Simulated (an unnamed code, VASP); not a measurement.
# One calculation of Cu2Sb3, two programs

```
Cu Sb
1.0
     3.33735    0.00000    0.00000
    -1.66868    2.89023    0.00000
     0.00000    0.00000    7.98331
Cu Sb
2 3
Direct
  0.33333 0.66667 0.50000
  0.66667 0.33333 0.50000
  0.50000 0.00000 0.00000
  0.00000 0.50000 0.00000
  0.50000 0.50000 0.00000
```

Alike in both runs: task relaxation of cell and atoms; functional PBE; k mesh 6 × 6 × 2; occupations gaussian, width 0.1 eV; no spin polarisation.

|  | VASP | unnamed code |
| --- | --- | --- |
| version | VASP 6.6.1 | unnamed code |
| potentials or method | VASP PAW PBE potentials, release 64 (Cu, Sb), cutoff 600 eV | scalar-relativistic, plane waves, PAW |
| valence electrons in the cell | 37 | 83 |

|  | VASP | unnamed code | unnamed code less VASP |
| --- | --- | --- | --- |
| gap on the k mesh at the Fermi level, each at its own relaxed structure (eV) | none | none | - |
| relaxed volume (Å³/atom) | 25.82 | 29.16 | +3.343 |
| relaxed length of the cell vector where the two differ most in proportion (Å) | 4.802 | 3.945 | -0.8573 |

A gap of «none» marks a metal or a gap that the smearing closes. One of these differences is far larger than is usual between the two programs; its cause wasn't traced. VASP's potentials hold 37 valence electrons a cell and the unnamed code's 83, so a difference there can come from the potentials and not from the codes.

The k mesh is coarse, so the values compare programs but aren't converged. Neither program's run includes spin-orbit coupling. Noted on VASP's run: the volume moved by over 15 %.

Cost of the runs:

|  | VASP | unnamed code |
| --- | --- | --- |
| wall time | not given | 131 s |
| run on | 1 core | 1 thread |
| processor | Intel Xeon 8259CL | Intel Xeon Platinum 8488C (Sapphire Rapids) |
| launch command | `mpirun -np 1 vasp_std > vasp.out` | `dft run input.yaml --threads 1 --pin off --max-ram 2560MiB --backend cpu --events-out ev --progress --plain --runs-dir out` |

Each time is that of a single run on a host shared with other jobs, which can slow it. The unnamed code's time covers its whole relaxation, of 36 steps. The unnamed code was a development build.
